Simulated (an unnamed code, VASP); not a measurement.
SiHC in VASP and in the unnamed code

```
Si H C
1.0
     3.26084    0.00000    0.00000
     0.00000    3.26084    0.00000
     0.00000    0.00000    6.23463
Si H C
2 2 2
Cartesian
  0.0000 0.0000 4.6760
  0.0000 0.0000 1.5587
  1.6304 1.6304 0.0000
  1.6304 1.6304 3.1173
  1.6304 0.0000 3.1173
  0.0000 1.6304 0.0000
```

Change from the starting cell: species swapped into the TbCoC type (P4_2/mmc, No. 131).

Alike in both runs: task relaxation of cell and atoms; functional PBE; k mesh 6 × 6 × 4; occupations gaussian, width 0.1 eV; no spin polarisation.

```csv
,VASP,unnamed code
version,VASP 6.6.1,unnamed code
potentials or method,"VASP PAW PBE potentials, release 64 (Si, H, C), cutoff 600 eV","scalar-relativistic, plane waves, PAW"
valence electrons in the cell,18,18
```

The unnamed code gave:

| Quantity | Value |
| --- | --- |
| gap on the k mesh at the Fermi level, each at its own relaxed structure (eV) | none |
| relaxed volume (Å³/atom) | 8.12 |
| relaxed length of the cell vector where the two differ most in proportion (Å) | 5.452 |

Q: What did VASP give for the same quantities?

A: gap on the k mesh at the Fermi level, each at its own relaxed structure (eV): none; relaxed volume (Å³/atom): 8.12; relaxed length of the cell vector where the two differ most in proportion (Å): 5.458.

A gap of «none» marks a metal or a gap that the smearing closes.

Noted on VASP's run: the volume moved by over 15 %.

Run times:

- unnamed code: 25 s of wall time on 1 thread of an Intel Xeon at 2.7 GHz, started by `dft run input.yaml --threads 1 --pin off --max-ram 2560MiB --backend cpu --events-out ev --progress --plain --runs-dir out`.

Each run was timed once on a shared host, so it is rough. The unnamed code's time covers its whole relaxation, of 8 steps. The unnamed code was a development build. These times show the scale of the cost.
